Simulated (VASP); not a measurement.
Ni16O, 17 atoms in the cell. The cell holds a slab with vacuum, 17 atoms: a = 4.919 Å, b = 4.919 Å, c = 25.024 Å, α = 90.00°, β = 90.00°, γ = 120.00°. 

```yaml
Program: VASP 6.6.1
Task: single point
Functional: PBE
Dispersion: D3(BJ)
Potentials_or_basis: VASP PAW PBE potentials, release 64 (Ni, O)
Cutoff: 520 eV
k_mesh: 6 × 6 × 1
Occupations: gaussian, width 0.1 eV
Spin: collinear spin, ferromagnetic start
Starting_moments: "[0.75, 0.75, 0.75, 0.75, 0.81, 0.81, 0.81, 0.81, 0.81, 0.81, 0.81, 0.81, 0.75, 0.75, 0.75, 0.75, 2.0] μB"
Dipole_correction: yes
Further_INCAR_settings: LREAL = Auto; ALGO = Normal; EDIFF = 1e-07; NBANDS = 101
```

Potentials or basis: VASP PAW PBE potentials, release 64 (Ni, O).

The run is started by

```console
$ cat potpaw_PBE.64/Ni/POTCAR potpaw_PBE.64/O/POTCAR > POTCAR
$ mpirun -np 4 vasp_std > vasp.out
```

Hardware: 4 MPI ranks on Oxide Virtual Turin-like Processor, on a shared host.

Task: How long does it take, and how much memory?

Result: Wall time 30 min on 4 MPI ranks on Oxide Virtual Turin-like Processor, with other jobs on the host, peak memory 1.3 GiB a rank. Counts: scf iterations 65, k points 7.
